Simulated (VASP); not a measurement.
Cs: single point with RPBE

The system is Cs.

```xyz
4
Lattice="5.6968 0.0000 0.0000 -2.8484 4.9336 0.0000 0.0000 0.0000 18.6973" Properties=species:S:1:pos:R:3 pbc="T T T"
Cs    5.6968    0.0000   18.6973
Cs    5.6968    0.0000    9.3486
Cs    0.0000    3.2891    4.6743
Cs    2.8484    1.6445   14.0230
```

This isn't the form of Cs at room conditions, which is bcc.

| Property | Result |
| --- | --- |
| Program | VASP 6.6.1 |
| Task | single point |
| Functional | RPBE |
| Potentials or basis | VASP PAW PBE potentials, release 64 (Cs_sv) |
| Cutoff | 520 eV |
| k mesh | 7 × 7 × 2 |
| Occupations | fermi-dirac, width 0.1 eV |
| Spin | no spin polarisation |

| Quantity | Value |
| --- | --- |
| Pressure | 0.0 GPa |
| Band gap on the k mesh | zero (bands 18 and 19 overlap by 1.46 eV) |

Levels at points of the mesh, in eV from the Fermi level:
```tsv
k point	band 15	band 16	band 17	band 18	band 19	band 20	band 21	band 22
(0.00, 0.00, 0.00)	-10.76	-10.76	-1.53	-1.00	-1.00	0.02	0.61	1.58
(0.00, 0.00, 0.50)	-10.77	-10.77	-1.39	-1.39	-0.43	-0.43	1.02	1.02
```

Run time: 3.2 min on 1 thread of AMD EPYC 7R43 64-Core Processor (Zen 3), with other jobs on the host, peak memory 0.56 GiB.

Caveat: the PAW data sets were made with another functional, which shifts forces and pressure a little; spin-orbit coupling is left out, which moves the levels of the heavy elements.
